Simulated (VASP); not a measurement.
Wanted: the native input for a VASP 6.6.1 run.

| Property | Result |
| --- | --- |
| Task | relaxation of cell and atoms |
| Functional | PBE |
| Potentials or basis | VASP PAW PBE potentials, release 64 (In_d, P) |
| Cutoff | 500 eV |
| k mesh | 10 × 10 × 10 |
| Occupations | gaussian, width 0.02 eV |
| Spin | no spin polarisation |
| Dipole correction | no |
| Further INCAR settings | ALGO = Normal; EDIFF = 1e-07; IBRION = 2; EDIFFG = -0.002; NSW = 100; ISIF = 3 |

The structure of InP lies in POSCAR:

```
InP
1.0
    0.0000000000      2.9519763900      2.9519763900
    2.9519763900      0.0000000000      2.9519763900
    2.9519763900      2.9519763900      0.0000000000
In P
1 1
Direct
    0.0000000000      0.0000000000      0.0000000000
    0.2500000000      0.2500000000      0.2500000000
```

These files were run (other wordings do the same):

INCAR

```
ALGO = Normal
EDIFF = 1E-7
EDIFFG = -0.002
ENCUT = 500
GGA = PE
GGA_COMPAT = False
IBRION = 2
ISIF = 3
ISMEAR = 0
LASPH = True
LCHARG = False
LREAL = False
LWAVE = False
NELM = 120
NELMIN = 4
NSW = 100
PREC = Accurate
SIGMA = 0.02
```

KPOINTS

```
k-points
0
Gamma
  10 10 10
```

Potentials or basis: VASP PAW PBE potentials, release 64 (In_d, P).

Run with:

```bash
$ cat potpaw_PBE.64/In_d/POTCAR potpaw_PBE.64/P/POTCAR > POTCAR
$ mpirun -np 1 vasp_std > vasp.out
```

Results of the run:

The relaxed volume is 26.44 Å³/atom and the relaxed cell is a = 4.213 Å, b = 4.213 Å, c = 4.213 Å, α = 60.00°, β = 60.00°, γ = 60.00°. The space group after relaxing (to 0.1 Å) is F-43m (No. 216) and the energy gained by relaxing is 3.8 meV/atom. The ionic steps are 3. The pressure after relaxing is 0.0 GPa and the band gap on the k mesh is 0.44 eV.

Caveat: semilocal functionals underestimate gaps, and a narrow one can read as zero; spin-orbit coupling is left out, which moves the levels of the heavy elements.

Wall time 67 s on 1 thread of Intel Xeon 8481C, on a shared host, peak memory 0.19 GiB.
